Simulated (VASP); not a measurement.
The system is Ti2P3.

```
Ti P
1.0
     1.72136    0.99383    7.97937
    -1.72136    0.99383    7.97937
     0.00000   -1.98765    7.97937
Ti P
2 3
Direct
  0.40000 0.40000 0.40000
  0.60000 0.60000 0.60000
  0.00000 0.00000 0.00000
  0.20950 0.20950 0.20950
  0.79050 0.79050 0.79050
```

- Program: VASP 6.6.1
- Task: relaxation of cell and atoms
- Functional: PBE
- Potentials or basis: VASP PAW PBE potentials, release 64 (Ti_sv, P)
- Cutoff: 600 eV
- k mesh: 6 × 6 × 6
- Occupations: gaussian, width 0.1 eV
- Spin: no spin polarisation

At the start: pressure 2.1 GPa; volume 16.38 Å³/atom.

Question: How do energy, volume and symmetry change on relaxing?

Answer: Over 12 steps the energy falls by 95.8 meV/atom and the volume is 15.48 Å³/atom (-5.5 %); space group R-3m (No. 166, to 0.1 Å) before and after.

The path:
| step | energy change (eV) | largest force (eV/Å) | pressure (GPa) | volume (Å³) |
| --- | --- | --- | --- | --- |
| 1 | 0.0000 | 1.9462 | 2.09 | 81.90 |
| 2 | -0.2765 | 0.7054 | -4.79 | 84.45 |
| 3 | -0.2843 | 0.4949 | -5.79 | 84.93 |
| 4 | -0.4190 | 0.4646 | 0.69 | 78.87 |
| 5 | -0.4270 | 0.3003 | -0.69 | 79.92 |
| 6 | -0.4418 | 0.3327 | 0.02 | 79.16 |
| 7 | -0.4530 | 0.3687 | 1.50 | 77.75 |
| 8 | -0.4604 | 0.2971 | 1.05 | 77.82 |
| 9 | -0.4698 | 0.2711 | -0.30 | 78.04 |
| 10 | -0.4731 | 0.2108 | -0.25 | 77.91 |
| 11 | -0.4786 | 0.0458 | -0.02 | 77.53 |
| 12 | -0.4789 | 0.0336 | 0.10 | 77.40 |

Final structure:
```
Ti P
1.0
     1.65855    0.95756    8.12269
    -1.65855    0.95756    8.12269
     0.00000   -1.91512    8.12269
Ti P
2 3
Direct
  0.39353 0.39353 0.39353
  0.60647 0.60647 0.60647
  0.00000 0.00000 0.00000
  0.20262 0.20262 0.20262
  0.79738 0.79738 0.79738
```

Caveat: an odd number of electrons without spin polarisation forces a metal; a magnetic or distorted state may lie lower.

The PBE cell relaxation behind this (5 atoms in its input) took 52 min of wall time on one MPI rank of Intel Xeon 6975P-C (Granite Rapids). Command: `mpirun -np 1 vasp_std > vasp.out`. The host was shared with other jobs.
